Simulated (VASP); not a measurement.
# Be3TeSe2 (Immm) in VASP: a series of runs

Runs on Be3TeSe2. Level: PBE. Tasks: single point.

All numbers are computed with VASP 6.6.1; they aren't measurements. Logs are shortened: lines on timing, memory, paths and dates and some standing lists are left out, and cuts for length are marked.

## (1) The cell of the first run

Symmetry: Immm, No. 71, orthorhombic system. The conventional cell has a = 5.150 Å, b = 7.054 Å, c = 8.269 Å, α = 90.00°, β = 90.00°, γ = 90.00°. Be (site symmetry mm2) has 1 Be at 2.04 Å and 1 Se at 2.10 Å within 2.7 Å. Within 2.7 Å of Be (site symmetry mmm) lie 2 Be at 2.04 Å and 2 Se at 2.57 Å. Within 3.6 Å of Te (site symmetry mmm) lie 2 Se at 2.57 Å and 6 Be at 3.32 to 3.53 Å. Within 3.6 Å of Se (site symmetry mmm) lie 6 Be at 2.57 to 3.28 Å and 2 Se at 3.53 Å. Se (site symmetry mmm) has 2 Be at 2.10 Å and 2 Te at 2.57 Å within 2.8 Å.

The cell was generated, and may not be a known phase.

## (2) Single point, PBE

INCAR reads:

```
ALGO = Normal ; EDIFF = 1E-6
ENCUT = 600 ; GGA = PE
GGA_COMPAT = False ; ISIF = 2
ISMEAR = 0 ; LASPH = True
LCHARG = False ; LREAL = False
LWAVE = False ; NBANDS = 21
NELM = 120 ; PREC = Accurate
SIGMA = 0.15
```

KPOINTS reads:

```
k-points
0
Gamma
  3 3 3
```

POSCAR reads:

```
Be3TeSe2
1.0
   -2.5748883325      4.1346887909      3.5271463085
    2.5748883325     -4.1346887909      3.5271463085
    2.5748883325      4.1346887909     -3.5271463085
Be Te Se
3 1 2
Direct
    0.7538927171      0.0000000000      0.7538927171
    0.2461072829      0.0000000000      0.2461072829
    0.0000000000      0.0000000000      0.0000000000
    0.5000000000      0.5000000000      0.0000000000
    0.0000000000      0.5000000000      0.5000000000
    0.5000000000      0.0000000000      0.5000000000
```

Potentials or basis: VASP PAW PBE potentials, release 64 (Be, Te, Se).

Launch:

```console
$ cat potpaw_PBE.64/Be/POTCAR potpaw_PBE.64/Te/POTCAR potpaw_PBE.64/Se/POTCAR > POTCAR
$ mpirun -np 1 vasp_std > vasp.out
```

OUTCAR:

```text
EDIFF = 1E-6
   ENCUT = 600
   GGA = PE
   ISIF = 2
   ISMEAR = 0
   LASPH = True
   LREAL = False
   NELM = 120
   PREC = Accurate

 ion  position               nearest neighbor table
   1  0.754  0.000  0.754-   3 2.04   6 2.10
   2  0.246  0.000  0.246-   3 2.04   6 2.10
   3  0.000  0.000  0.000-   1 2.04   2 2.04   5 2.57   5 2.57
   4  0.500  0.500  0.000-   6 2.57   6 2.57
   5  0.000  0.500  0.500-   3 2.57   3 2.57
   6  0.500  0.000  0.500-   1 2.10   2 2.10   4 2.57   4 2.57

  LATTYP: Found a body centered orthorhombic cell.
 ALAT       =     5.1497766650
 B/A-ratio  =     1.3698249606
 C/A-ratio  =     1.6057740208

  Lattice vectors:

 A1 = (   2.5748883325,  -4.1346887909,  -3.5271463085)
 A2 = (  -2.5748883325,  -4.1346887909,   3.5271463085)
 A3 = (  -2.5748883325,   4.1346887909,  -3.5271463085)

Analysis of symmetry for initial positions (statically):
=====================================================================
 Subroutine PRICEL returns:
 Original cell was already a primitive cell.

 Routine SETGRP: Setting up the symmetry group for a
 body centered orthorhombic supercell.

 Subroutine GETGRP returns: Found  8 space group operations
 (whereof  8 operations were pure point group operations)
 out of a pool of  8 trial point group operations.

The static configuration has the point symmetry D_2h.

Analysis of symmetry for dynamics (positions and initial velocities):
=====================================================================
 Subroutine PRICEL returns:
 Original cell was already a primitive cell.

 Routine SETGRP: Setting up the symmetry group for a
 body centered orthorhombic supercell.

 Subroutine GETGRP returns: Found  8 space group operations
 (whereof  8 operations were pure point group operations)
 out of a pool of  8 trial point group operations.

The dynamic configuration has the point symmetry D_2h.

 Subroutine INISYM returns: Found  8 space group operations
 (whereof  8 operations are pure point group operations),
 and found     1 'primitive' translations

----------------------------------------------------------------------------------------

                                     Primitive cell

  volume of cell :     150.2051

  direct lattice vectors                    reciprocal lattice vectors
    -2.574888333  4.134688791  3.527146308     0.000000000  0.120928086  0.141757658
     2.574888333 -4.134688791  3.527146308     0.194183178  0.000000000  0.141757658
     2.574888333  4.134688791 -3.527146308     0.194183178  0.120928086  0.000000000

  length of vectors
     6.013855868  6.013855868  6.013855868     0.186329910  0.240421173  0.228759062

  position of ions in fractional coordinates (direct lattice)
     0.753892717  0.000000000  0.753892717
     0.246107283  0.000000000  0.246107283
     0.000000000  0.000000000  0.000000000
     0.500000000  0.500000000  0.000000000
     0.000000000  0.500000000  0.500000000
     0.500000000  0.000000000  0.500000000

  ion indices of the primitive-cell ions
   primitive index   ion index
                 1           1
                 2           2
                 3           3
                 4           4
                 5           5
                 6           6

----------------------------------------------------------------------------------------

 KPOINTS: k-points

Automatic generation of k-mesh.
 Grid dimensions read from file:
 generate k-points for:    3    3    3

 Generating k-lattice:

  Cartesian coordinates                     Fractional coordinates (reciprocal lattice)
     0.000000000  0.040309362  0.047252553     0.333333333 -0.000000000  0.000000000
     0.064727726  0.000000000  0.047252553    -0.000000000  0.333333333  0.000000000
     0.064727726  0.040309362  0.000000000     0.000000000 -0.000000000  0.333333333

  Length of vectors
     0.062109970  0.080140391  0.076253021

  Shift w.r.t. Gamma in fractional coordinates (k-lattice)
     0.000000000  0.000000000  0.000000000

 Subroutine IBZKPT returns following result:
 ===========================================

 Found      8 irreducible k-points:

 Following reciprocal coordinates:
            Coordinates               Weight
  0.000000  0.000000  0.000000      1.000000
  0.333333 -0.000000  0.000000      4.000000
  0.000000  0.333333  0.000000      4.000000
  0.333333  0.333333  0.000000      8.000000
 -0.333333  0.333333 -0.000000      4.000000
 -0.333333  0.333333  0.333333      2.000000
  0.333333 -0.333333  0.333333      2.000000
 -0.333333 -0.333333  0.333333      2.000000
   k-points           NKPTS =      8   k-points in BZ     NKDIM =      8   number of bands    NBANDS=     21
   number of dos      NEDOS =    301   number of ions     NIONS =      6
   total plane-waves  NPLWV = 110592
   dimension x,y,z NGX =    48 NGY =   48 NGZ =   48
   dimension x,y,z NGXF=    96 NGYF=   96 NGZF=   96
   ions per type =               3   1   2
   NGX,Y,Z   is equivalent  to a cutoff of  13.27, 13.27, 13.27 a.u.
   NGXF,Y,Z  is equivalent  to a cutoff of  26.54, 26.54, 26.54 a.u.
 SYSTEM =  unknown system
   PREC   = accura    normal or accurate (medium, high low for compatibility)
   ISTART =      0    job   : 0-new  1-cont  2-samecut
   ICHARG =      2    charge: 1-file 2-atom 10-const
   ISPIN  =      1    spin polarized calculation?
   LNONCOLLINEAR =      F non collinear calculations
   LSORBIT =      F    spin-orbit coupling
   LASPH  =      T    aspherical Exc in radial PAW
   ENCUT  =  600.0 eV  44.10 Ry    6.64 a.u.  12.01 12.01 12.01*2*pi/ulx,y,z
   NELM   =    120;   NELMIN=  2; NELMDL= -5     # of ELM steps
   EDIFF  = 0.1E-05   stopping-criterion for ELM
   LREAL  =      F    real-space projection
   EDIFFG = 0.1E-04   stopping-criterion for IOM
   NSW    =      0    number of steps for IOM
   IBRION =     -1    ionic relax: 0-MD 1-quasi-New 2-CG
   NFREE  =      0    steps in history (QN), initial steepest desc. (CG)
   ISIF   =      2    stress and relaxation
   ISYM   =      2    0-nonsym 1-usesym 2-fastsym
   POTIM  = 0.5000    time-step for ionic-motion
   TEBEG  =    0.0;   TEEND  =   0.0 temperature during run
   PSTRESS=    0.0 pullay stress
   NELECT =      24.0000    total number of electrons
   NUPDOWN=      -1.0000    fix difference up-down
   EMIN   =  10.00;   EMAX   =-10.00  energy-range for DOS
   EFERMI =   0.00;   METHOD = LEGACY
   ISMEAR =     0;   SIGMA  =   0.15  broadening in eV -4-tet -1-fermi 0-gaus
   EFERMI_NEDOS =   21; number of points for ismear=-14 and -15
   IALGO  =     38    algorithm
   IMIX   =      4    mixing-type and parameters
     AMIX     =   0.40;   BMIX     =  1.00
     AMIX_MAG =   1.60;   BMIX_MAG =  1.00
  volume/ion in A,a.u.               =      25.03       168.94
  Fermi-wavevector in a.u.,A,eV,Ry     =   0.888349  1.678736 10.737230  0.789164
  Thomas-Fermi vector in A             =   2.009767
   LORBIT       =      0    0 simple, 1 ext, 2 COOP (PROOUT), +10 PAW based schemes
   GGA     = PE    functional components
   LHFCALC =     F    Hartree Fock is set to
   AEXX    =    0.0000 exact exchange contribution
   IVDW    =     0    specifies the selected vdW correction
   LEPSILON=     F    determine dielectric tensor
   LRPA    =     F    only Hartree local field effects (RPA)
 non-spin polarized calculation
 Gauss-broadening in eV      SIGMA  =   0.15
  energy-cutoff  :      600.00
  volume of cell :      150.21
 maximum number of plane-waves:      5036
   NGX = 23   NGY = 23   NGZ = 23

 number of electron      23.9999998 magnetization

 Free energy of the ion-electron system (eV)
  ---------------------------------------------------
  ext. energy  EPLUGINS =         0.00000000
  ---------------------------------------------------
  free energy    TOTEN  =       -16.39022862 eV

  energy without entropy =      -16.34908304  energy(sigma->0) =      -16.36965583

 E-fermi :   2.4850     XC(G=0):  -8.2319

 val. band max:        2.4579310289   @ k =   0.3333  -0.0000   0.0000
 cond. band min:       2.5693804326   @ k =  -0.3333   0.3333   0.3333
 fundamental gap:      0.1114494037
 Fermi energy:         2.4849847096

 k-point     1 :       0.0000    0.0000    0.0000
  band No.  band energies     occupation
      1     -12.6940      2.00000
      2      -9.4714      2.00000
      3      -7.0369      2.00000
      4      -4.4660      2.00000
      5      -3.8218      2.00000
      6      -1.7188      2.00000
[... 13 lines left out ...]
     20       8.1544      0.00000
     21       8.9651      0.00000

 k-point     2 :       0.3333   -0.0000    0.0000
  band No.  band energies     occupation
      1     -12.6734      2.00000
      2      -9.5065      2.00000
      3      -7.0460      2.00000
      4      -4.4841      2.00000
      5      -3.9105      2.00000
      6      -1.5878      2.00000
[... 13 lines left out ...]
     20       7.9475      0.00000
     21       8.8404      0.00000

 k-point     3 :       0.0000    0.3333    0.0000
  band No.  band energies     occupation
      1     -12.3849      2.00000
      2      -9.4793      2.00000
      3      -8.7785      2.00000
      4      -3.7000      2.00000
      5      -2.3536      2.00000
      6      -1.1212      2.00000
[... 13 lines left out ...]
     20       8.1859      0.00000
     21       9.1353      0.00000

 k-point     4 :       0.3333    0.3333    0.0000
  band No.  band energies     occupation
      1     -12.3757      2.00000
      2      -9.4753      2.00000
      3      -8.7974      2.00000
      4      -3.8008      2.00000
      5      -2.2325      2.00000
      6      -1.1607      2.00000
[... 13 lines left out ...]
     20       7.2048      0.00000
     21       8.2533      0.00000

 k-point     5 :      -0.3333    0.3333   -0.0000
  band No.  band energies     occupation
      1     -12.3917      2.00000
      2      -9.4427      2.00000
      3      -8.7965      2.00000
      4      -3.7259      2.00000
      5      -2.0393      2.00000
      6      -1.4358      2.00000
[... 13 lines left out ...]
     20       7.9790      0.00000
     21       8.2896      0.00000

 k-point     6 :      -0.3333    0.3333    0.3333
  band No.  band energies     occupation
      1     -12.3741      2.00000
      2      -9.4610      2.00000
      3      -8.7889      2.00000
      4      -3.8597      2.00000
      5      -2.1389      2.00000
      6      -1.7506      2.00000
[... 13 lines left out ...]
     20       8.3565      0.00000
     21       8.4191      0.00000

 k-point     7 :       0.3333   -0.3333    0.3333
  band No.  band energies     occupation
      1     -12.6662      2.00000
      2      -9.4792      2.00000
      3      -7.0558      2.00000
      4      -4.5160      2.00000
      5      -4.0421      2.00000
      6      -2.1371      2.00000
[... 13 lines left out ...]
     20       7.7929      0.00000
     21       8.2351      0.00000

 k-point     8 :      -0.3333   -0.3333    0.3333
  band No.  band energies     occupation
      1     -12.6601      2.00000
      2      -9.5074      2.00000
      3      -7.0473      2.00000
      4      -4.5128      2.00000
      5      -4.0749      2.00000
      6      -1.8673      2.00000
[... 13 lines left out ...]
     20       8.3309      0.00000
     21       8.8271      0.00000

------------------------ aborting loop because EDIFF is reached ----------------------------------------

  FORCE on cell =-STRESS in cart. coord.  units (eV):
  Direction    XX          YY          ZZ          XY          YZ          ZX
  --------------------------------------------------------------------------------------
  -------------------------------------------------------------------------------------
  Total       -0.0718432      0.6490198     -0.0586105      0.0000000      0.0000000     -0.0000000
  in kB       -0.7663227      6.9228325     -0.6251743      0.0000000      0.0000000     -0.0000000
  external PRESSURE =       1.8437785 kB  Pullay stress =       0.0000000 kB

 VOLUME and BASIS-vectors are now :
 -----------------------------------------------------------------------------
  energy-cutoff  :      600.00
  volume of cell :      150.21
      direct lattice vectors                 reciprocal lattice vectors
    -2.574888333  4.134688791  3.527146308     0.000000000  0.120928086  0.141757658
     2.574888333 -4.134688791  3.527146308     0.194183178  0.000000000  0.141757658
     2.574888333  4.134688791 -3.527146308     0.194183178  0.120928086  0.000000000

 POSITION                                       TOTAL-FORCE (eV/Angst)
 -----------------------------------------------------------------------------------
      0.00000      6.23422      0.00000        -0.000000      0.023196      0.000000
      0.00000      2.03515      0.00000         0.000000     -0.023196     -0.000000
      0.00000      0.00000      0.00000         0.000000      0.000000     -0.000000
      0.00000      0.00000      3.52715         0.000000      0.000000      0.000000
      2.57489      0.00000      0.00000         0.000000      0.000000     -0.000000
      0.00000      4.13469      0.00000        -0.000000      0.000000      0.000000
 -----------------------------------------------------------------------------------
    total drift:                               -0.000000     -0.000000      0.000000

  FREE ENERGIE OF THE ION-ELECTRON SYSTEM (eV)
  ---------------------------------------------------
  free  energy   TOTEN  =       -16.3902286204 eV

  energy  without entropy=      -16.3490830429  energy(sigma->0) =      -16.36965583
```

It took 52 s on 1 thread of Intel Xeon 8481C, shared host; peak memory 0.33 GiB.

What came out:

- Free energy: -16.3902 eV
- Pressure: 0.2 GPa
- Largest force: 0.023 eV/Å
- Band gap on the k mesh: zero (bands 12 and 13 overlap by 0.30 eV)

Forces on the atoms (eV/Å):
```
Be   0.000  0.023  0.000
Be   0.000 -0.023  0.000
Be   0.000  0.000  0.000
Te   0.000  0.000  0.000
Se   0.000  0.000  0.000
Se   0.000  0.000  0.000
```

Levels at points of the mesh, in eV from the Fermi level:
| k point | band 10 | band 11 | band 12 | band 13 | band 14 | band 15 |
| --- | --- | --- | --- | --- | --- | --- |
| (0.00, 0.00, 0.00) | -0.98 | -0.82 | -0.48 | 0.59 | 0.80 | 1.01 |

Caveat: the k points lie up to 0.48 Å⁻¹ apart; semilocal functionals underestimate gaps, and a narrow one can read as zero; spin-orbit coupling is left out, which moves the levels of the heavy elements.

[end of part 1 of 2]

The gap in the log of VASP goes by the Fermi energy; the results here count the filled bands.